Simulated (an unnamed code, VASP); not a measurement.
ZrC: VASP beside the unnamed code

```
Zr C
1.0
     0.00000    2.54572    2.54572
     2.54572    0.00000    2.54572
     2.54572    2.54572    0.00000
Zr C
1 1
Cartesian
  0.0000 0.0000 0.0000
  1.2729 1.2729 1.2729
```

Change from the starting cell: species swapped into the BeO type (F-43m, No. 216).

Alike in both runs: functional PBE; k mesh 7 × 7 × 7; occupations gaussian, width 0.2 eV; no spin polarisation.

The unnamed code relaxed the structure, and its values are those at the end. VASP's run is a single point on that final structure, the one shown.

|  | VASP | unnamed code |
| --- | --- | --- |
| version | VASP 6.6.1 | unnamed code |
| potentials or method | VASP PAW PBE potentials, release 64 (Zr_sv, C), cutoff 600 eV | scalar-relativistic, plane waves, PAW |
| valence electrons in the cell | 16 | 16 |

|  | VASP | unnamed code | unnamed code less VASP |
| --- | --- | --- | --- |
| gap on the k mesh at the Fermi level (eV) | 0.64 | 0.64 | -0.002 |
| least direct gap on the mesh (eV) | 0.64 | 0.64 | -0.003 |
| pressure (GPa) | 0.1 | 0.1 | -0.07 |

The functional is the same, so the differences come from potentials, cutoffs and numerics.

How long it took:

|  | VASP | unnamed code |
| --- | --- | --- |
| wall time | not given | 7.8 s |
| run on | 1 core | 1 thread |
| processor | Intel Xeon 8259CL | Arm Neoverse V1 |
| launch command | `mpirun -np 1 vasp_std > vasp.out` | `dft run input.yaml --threads 1 --pin off --max-ram 2560MiB --backend cpu --events-out ev --progress --plain --runs-dir out` |

Each time is that of a single run on a host shared with other jobs, which can slow it. The unnamed code's time covers its whole relaxation, of 7 steps. The unnamed code was a development build. These times show the scale of the cost.
